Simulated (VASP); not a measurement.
# WSe2 (P6_3/mmc) in VASP: further runs, part 2 of 2

VASP 6.6.1.

## (5) Single point, PBE+D3(BJ) (strain +0.030 along x and y, -0.030 along z)

The input, INCAR:

```
ALGO = Normal ; EDIFF = 1E-6
ENCUT = 520 ; GGA = PE
ISIF = 2 ; ISMEAR = 0
IVDW = 12 ; LASPH = True
LCHARG = False ; LREAL = False
LWAVE = False ; NBANDS = 35
NELM = 80 ; PREC = Accurate
SIGMA = 0.05
```

The input, KPOINTS:

```
k-points
0
Gamma
  12 12 2
```

The input, POSCAR:

```
WSe2
1.0
    3.3773983872      0.0000000000      0.0000000000
   -1.6886991936      2.9249128020      0.0000000000
    0.0000000000      0.0000000000     12.4049530058
W Se
2 4
Direct
    0.3333333333      0.6666666667      0.2500000000
    0.6666666667      0.3333333333      0.7500000000
    0.3333333333      0.6666666667      0.6182912225
    0.6666666667      0.3333333333      0.1182912225
    0.3333333333      0.6666666667      0.8817087775
    0.6666666667      0.3333333333      0.3817087775
```

Run with:

```
> cat potpaw_PBE.64/W_sv/POTCAR potpaw_PBE.64/Se/POTCAR > POTCAR
> mpirun -np 1 vasp_std > vasp.out
```

It took 2.8 min on 1 thread of Intel Xeon Platinum 8259CL at 2.50GHz (Skylake/Cascade Lake), shared host; peak memory 0.33 GiB.

Results (log left out):

- Free energy: -45.7738 eV
- Pressure: -2.5 GPa
- Largest force: 0.240 eV/Å
- Band gap on the k mesh: 0.68 eV (least direct gap 1.19 eV)
- Dispersion energy per atom: -0.462 eV

Forces in eV/Å, atoms in the order of the input:
```
W    0.000  0.000  0.000
W    0.000  0.000  0.000
Se   0.000  0.000 -0.240
Se   0.000  0.000 -0.240
Se   0.000  0.000  0.240
Se   0.000  0.000  0.240
```

Stress tensor (GPa, compression positive):
```
-5.30  0.00  0.00
 0.00 -5.30  0.00
 0.00  0.00  3.20
```

Levels at points of the mesh, in eV from the valence-band top:
| k point | band 24 | band 25 | band 26 | band 27 | band 28 | band 29 |
| --- | --- | --- | --- | --- | --- | --- |
| (0.00, 0.00, 0.00) | -1.01 | -0.68 | 0.00 | 2.13 | 2.13 | 2.19 |
| (0.50, 0.00, 0.00) | -1.70 | -1.62 | -1.40 | 1.50 | 1.57 | 1.84 |
| (0.00, 0.00, 0.50) | -2.06 | -0.12 | -0.12 | 2.13 | 2.13 | 2.13 |
| (0.50, 0.00, 0.50) | -1.79 | -1.51 | -1.51 | 1.53 | 1.53 | 1.95 |

Caveat: the cell differs from its parent crystal (strain +0.030 along x and y, -0.030 along z); the stress differs along the axes, from -5 to 3 GPa; spin-orbit coupling is left out, which moves the levels of the heavy elements. A k mesh can miss the band edges.

## (6) Single point, PBE+D3(BJ) (strain +0.000 along x and y, +0.030 along z)

The input, INCAR:

```
SYSTEM = WSe2
PREC = Accurate ; ENCUT = 520
EDIFF = 1E-6 ; ISMEAR = 0
SIGMA = 0.05 ; LREAL = .FALSE.
LASPH = .TRUE. ; NELM = 60
ALGO = Normal ; ISIF = 2
LWAVE = .FALSE. ; LCHARG = .FALSE.
GGA = PE ; IVDW = 12
NBANDS = 35
```

The input, KPOINTS:

```
regular mesh
0
G
  12 12 2
  0 0 0
```

Changes to POSCAR since step 5:

```diff
@@ -2,5 +2,5 @@
 1.0
-    3.3773983872      0.0000000000      0.0000000000
-   -1.6886991936      2.9249128020      0.0000000000
-    0.0000000000      0.0000000000     12.4049530058
+    3.2790275604      0.0000000000      0.0000000000
+   -1.6395137802      2.8397211670      0.0000000000
+    0.0000000000      0.0000000000     13.1722696866
 W Se
```

Potentials or basis: VASP PAW PBE potentials, release 64 (W_sv, Se).

Run with:

```
> cat potpaw_PBE.64/W_sv/POTCAR potpaw_PBE.64/Se/POTCAR > POTCAR
> mpirun -np 1 vasp_std > vasp.out
```

OUTCAR:

```text
SYSTEM = WSe2
   PREC = Accurate
   ENCUT = 520
   EDIFF = 1E-6
   ISMEAR = 0
   LREAL = .FALSE.
   LASPH = .TRUE.
   NELM = 60
   ISIF = 2
   GGA = PE
   IVDW = 12
 IVDW          = 12

 ion  position               nearest neighbor table
   1  0.333  0.667  0.250-   4 2.57   6 2.57   4 2.57   6 2.57   4 2.57   6 2.57
   2  0.667  0.333  0.750-   3 2.57   5 2.57   3 2.57   5 2.57   3 2.57   5 2.57
   3  0.333  0.667  0.618-   2 2.57   2 2.57   2 2.57
   4  0.667  0.333  0.118-   1 2.57   1 2.57   1 2.57
   5  0.333  0.667  0.882-   2 2.57   2 2.57   2 2.57
   6  0.667  0.333  0.382-   1 2.57   1 2.57   1 2.57
[... 1125 lines left out ...]
  -------------------------------------------------------------------------------------
  Total      -1.84390    -1.84390    -5.84083     0.00000     0.00000     0.00000
  in kB     -24.08611   -24.08611   -76.29634     0.00000     0.00000     0.00000
  external pressure =      -41.49 kB  Pullay stress =        0.00 kB

 VOLUME and BASIS-vectors are now :
 -----------------------------------------------------------------------------
  energy-cutoff  :      520.00
  volume of cell :      122.65
      direct lattice vectors                 reciprocal lattice vectors
     3.279027560  0.000000000  0.000000000     0.304968464  0.176073625  0.000000000
    -1.639513780  2.839721167  0.000000000     0.000000000  0.352147250  0.000000000
     0.000000000  0.000000000 13.172269687     0.000000000  0.000000000  0.075917061

 POSITION                                       TOTAL-FORCE (eV/Angst)
 -----------------------------------------------------------------------------------
     -0.00000      1.89315      3.29307         0.000000     -0.000000     -0.000000
      1.63951      0.94657      9.87920        -0.000000      0.000000     -0.000000
     -0.00000      1.89315      8.14430        -0.000000      0.000000      0.730589
      1.63951      0.94657      1.55816         0.000000      0.000000      0.730589
     -0.00000      1.89315     11.61411         0.000000     -0.000000     -0.730589
      1.63951      0.94657      5.02797         0.000000     -0.000000     -0.730589
 -----------------------------------------------------------------------------------
    total drift:                               -0.000000      0.000000     -0.000000

  FREE ENERGIE OF THE ION-ELECTRON SYSTEM (eV)
  ---------------------------------------------------
  free  energy   TOTEN  =       -45.8483608136 eV

  energy  without entropy=      -45.8483608136  energy(sigma->0) =      -45.84836081
```

stdout:

```text
POSCAR found type information on POSCAR W Se
 POSCAR found :  2 types and       6 ions
 scaLAPACK will be used
 LDA part: xc-table for (Slater+PW92), standard interpolation
 POSCAR, INCAR and KPOINTS ok, starting setup
 FFT: planning ... GRIDC
 FFT: planning ... GRID_SOFT
 FFT: planning ... GRID
 WAVECAR not read
 entering main loop
```

It took 2.4 min on 1 thread of Intel Xeon Platinum 8259CL at 2.50GHz (Skylake/Cascade Lake), shared host; peak memory 0.31 GiB.

What came out:

* Free energy: -45.8484 eV
* Pressure: -4.1 GPa
* Largest force: 0.731 eV/Å
* Band gap on the k mesh: 0.95 eV (least direct gap 1.67 eV)
* Dispersion energy per atom: -0.461 eV

Forces in eV/Å, atoms in the order of the input:
```
W    0.000  0.000  0.000
W    0.000  0.000  0.000
Se   0.000  0.000  0.731
Se   0.000  0.000  0.731
Se   0.000  0.000 -0.731
Se   0.000  0.000 -0.731
```

Caveat: the cell differs from its parent crystal (strain +0.000 along x and y, +0.030 along z); the stress differs along the axes, from -8 to -2 GPa; spin-orbit coupling is left out, which moves the levels of the heavy elements.

## (7) Single point, PBE+D3(BJ) (strain +0.015 along x and y, +0.000 along z)

The input, INCAR:

```
SYSTEM = WSe2
  PREC = Accurate
  ENCUT = 520
  EDIFF = 1E-7
  ISMEAR = 0
  SIGMA = 0.05
  LREAL = .FALSE.
  LASPH = .TRUE.
  NELM = 60
  ALGO = Normal
  ISIF = 2
  LWAVE = .FALSE.
  LCHARG = .TRUE.
  GGA = PE
  IVDW = 12
  LELF = .TRUE.
  LVHAR = .TRUE.
  NBANDS = 35
```

The input, KPOINTS:

```
Automatic mesh
0
G
  12 12 2
  0 0 0
```

Changes to POSCAR since step 6:

```diff
@@ -2,5 +2,5 @@
 1.0
-    3.2790275604      0.0000000000      0.0000000000
-   -1.6395137802      2.8397211670      0.0000000000
-    0.0000000000      0.0000000000     13.1722696866
+    3.3282129738      0.0000000000      0.0000000000
+   -1.6641064869      2.8823169845      0.0000000000
+    0.0000000000      0.0000000000     12.7886113462
 W Se
```

Potentials or basis: VASP PAW PBE potentials, release 64 (W_sv, Se).

Run with:

```
> cat potpaw_PBE.64/W_sv/POTCAR potpaw_PBE.64/Se/POTCAR > POTCAR
> mpirun -np 1 vasp_std > vasp.out
```

OUTCAR:

```text
SYSTEM = WSe2
   PREC = Accurate
   ENCUT = 520
   EDIFF = 1E-7
   ISMEAR = 0
   LREAL = .FALSE.
   LASPH = .TRUE.
   NELM = 60
   ISIF = 2
   GGA = PE
   IVDW = 12
 IVDW          = 12

 ion  position               nearest neighbor table
   1  0.333  0.667  0.250-   4 2.56   6 2.56   4 2.56   6 2.56   4 2.56   6 2.56
   2  0.667  0.333  0.750-   3 2.56   5 2.56   3 2.56   5 2.56   3 2.56   5 2.56
   3  0.333  0.667  0.618-   2 2.56   2 2.56   2 2.56
   4  0.667  0.333  0.118-   1 2.56   1 2.56   1 2.56
   5  0.333  0.667  0.882-   2 2.56   2 2.56   2 2.56
   6  0.667  0.333  0.382-   1 2.56   1 2.56   1 2.56

  LATTYP: Found a hexagonal cell.
 ALAT       =     3.3282129738
 C/A-ratio  =     3.8424858766

  Lattice vectors:

 A1 = (   3.3282129738,   0.0000000000,   0.0000000000)
 A2 = (  -1.6641064869,   2.8823169845,   0.0000000000)
 A3 = (   0.0000000000,   0.0000000000,  12.7886113462)

Analysis of symmetry for initial positions (statically):
=====================================================================
 Subroutine PRICEL returns:
 Original cell was already a primitive cell.

 Routine SETGRP: Setting up the symmetry group for a
 hexagonal supercell.

 Subroutine GETGRP returns: Found 24 space group operations
 (whereof 12 operations were pure point group operations)
 out of a pool of 24 trial point group operations.

The static configuration has the point symmetry D_3d.
 The point group associated with its full space group is D_6h.

Analysis of symmetry for dynamics (positions and initial velocities):
=====================================================================
 Subroutine PRICEL returns:
 Original cell was already a primitive cell.

 Routine SETGRP: Setting up the symmetry group for a
 hexagonal supercell.

 Subroutine GETGRP returns: Found 24 space group operations
 (whereof 12 operations were pure point group operations)
 out of a pool of 24 trial point group operations.

The dynamic configuration has the point symmetry D_3d.
 The point group associated with its full space group is D_6h.
[... 130 lines left out ...]
  Thomas-Fermi vector in A             =   2.364626
   LORBIT       =      0    0 simple, 1 ext, 2 COOP (PROOUT), +10 PAW based schemes
   GGA     = PE    functional components
   LHFCALC =     F    Hartree Fock is set to
   AEXX    =    0.0000 exact exchange contribution
   IVDW    =    12    specifies the selected vdW correction
   LEPSILON=     F    determine dielectric tensor
   LRPA    =     F    only Hartree local field effects (RPA)
 non-spin polarized calculation
 Gauss-broadening in eV      SIGMA  =   0.05
  energy-cutoff  :      520.00
  volume of cell :      122.68
 maximum number of plane-waves:      3348
 NGX is ok and might be reduce to    28

 number of electron      51.9999996 magnetization

 Free energy of the ion-electron system (eV)
  ---------------------------------------------------
  ext. energy  EPLUGINS =         0.00000000
  ---------------------------------------------------
  free energy    TOTEN  =       -43.12091195 eV

  energy without entropy =      -43.12091195  energy(sigma->0) =      -43.12091195

 E-fermi :   6.5234     XC(G=0): -10.7524

 val. band max:        6.2399699762   @ k =   0.0000   0.0000   0.0000
 cond. band min:       7.1214326518   @ k =   0.1667   0.1667   0.0000
 fundamental gap:      0.8814626755
 Fermi energy:         6.5233924193

 k-point     1 :       0.0000    0.0000    0.0000
  band No.  band energies     occupation
      1     -68.2147      2.00000
      2     -68.2147      2.00000
      3     -32.4257      2.00000
      4     -32.4257      2.00000
      5     -32.3306      2.00000
      6     -32.3306      2.00000
[... 901 lines left out ...]
     34       9.9531      0.00000
     35      11.5984      0.00000

 [... further k-points ...]

------------------------ aborting loop because EDIFF is reached ----------------------------------------

 Edisp (eV)   -2.76723

 E8    (eV) :    -1.2344

  FORCE on cell =-STRESS in cart. coord.  units (eV):
  Direction    XX          YY          ZZ          XY          YZ          ZX
  --------------------------------------------------------------------------------------
  -------------------------------------------------------------------------------------
  Total      -3.07252    -3.07252    -1.81525     0.00000     0.00000    -0.00000
  in kB     -40.12626   -40.12626   -23.70664     0.00000     0.00000    -0.00000
  external pressure =      -34.65 kB  Pullay stress =        0.00 kB

 VOLUME and BASIS-vectors are now :
 -----------------------------------------------------------------------------
  energy-cutoff  :      520.00
  volume of cell :      122.68
      direct lattice vectors                 reciprocal lattice vectors
     3.328212974  0.000000000  0.000000000     0.300461541  0.173471552  0.000000000
    -1.664106487  2.882316985  0.000000000     0.000000000  0.346943104  0.000000000
     0.000000000  0.000000000 12.788611346     0.000000000  0.000000000  0.078194573

 POSITION                                       TOTAL-FORCE (eV/Angst)
 -----------------------------------------------------------------------------------
     -0.00000      1.92154      3.19715        -0.000000     -0.000000      0.000000
      1.66411      0.96077      9.59146         0.000000     -0.000000      0.000000
     -0.00000      1.92154      7.90709        -0.000000      0.000000      0.260986
      1.66411      0.96077      1.51278        -0.000000      0.000000      0.260986
     -0.00000      1.92154     11.27583         0.000000     -0.000000     -0.260986
      1.66411      0.96077      4.88153         0.000000     -0.000000     -0.260986
 -----------------------------------------------------------------------------------
    total drift:                               -0.000000      0.000000     -0.000000

  FREE ENERGIE OF THE ION-ELECTRON SYSTEM (eV)
  ---------------------------------------------------
  free  energy   TOTEN  =       -45.8881456521 eV

  energy  without entropy=      -45.8881456521  energy(sigma->0) =      -45.88814565
```

Wall time 3.2 min (1 thread of Intel Xeon Platinum 8259CL at 2.50GHz (Skylake/Cascade Lake), shared host); peak memory 0.34 GiB.

What came out:

```yaml
Free_energy: -45.8881 eV
Pressure: -3.5 GPa
Largest_force: 0.261 eV/Å
Band_gap_on_the_k_mesh: 0.88 eV (least direct gap 1.42 eV)
Dispersion_energy_per_atom: -0.461 eV
```

Forces in eV/Å, atoms in the order of the input:
```
W    0.000  0.000  0.000
W    0.000  0.000  0.000
Se   0.000  0.000  0.261
Se   0.000  0.000  0.261
Se   0.000  0.000 -0.261
Se   0.000  0.000 -0.261
```

Caveat: the cell differs from its parent crystal (strain +0.015 along x and y, +0.000 along z); the cell stands under tension; spin-orbit coupling is left out, which moves the levels of the heavy elements.

## (8) The runs side by side

```tsv
cell	gap on the mesh (eV)	pressure (GPa)	largest force (eV/Å)
a = 3.328, b = 3.328, c = 12.405 Å, angles 90.0, 90.0, 120.0°, 6 atoms	0.79	1.3	0.56
a = 3.328, b = 3.328, c = 12.597 Å, angles 90.0, 90.0, 120.0°, 6 atoms	0.84	-1.2	0.14
a = 3.279, b = 3.279, c = 12.980 Å, angles 90.0, 90.0, 120.0°, 6 atoms	0.94	-2.0	0.35
a = 3.377, b = 3.377, c = 12.405 Å, angles 90.0, 90.0, 120.0°, 6 atoms	0.68	-2.5	0.24
a = 3.279, b = 3.279, c = 13.172 Å, angles 90.0, 90.0, 120.0°, 6 atoms	0.95	-4.1	0.73
a = 3.328, b = 3.328, c = 12.789 Å, angles 90.0, 90.0, 120.0°, 6 atoms	0.88	-3.5	0.26
```

Alike in all rows: task single point; level PBE+D3(BJ); potentials or basis VASP PAW PBE potentials, release 64 (W_sv, Se); no spin polarisation; k mesh 12 × 12 × 2; cutoff (eV) 520; smearing gaussian 0.05 eV.

Caveats: spin-orbit coupling is left out, which moves the levels of the heavy elements; the stress differs along the axes, from -1 to 6 GPa (at least some runs); the stress differs along the axes, from -5 to 3 GPa (at least some runs); the stress differs along the axes, from -8 to -2 GPa (at least some runs); the cell stands under tension (at least some runs).

Total energies depend on the potentials used, so only differences within one code and one set of settings carry meaning.
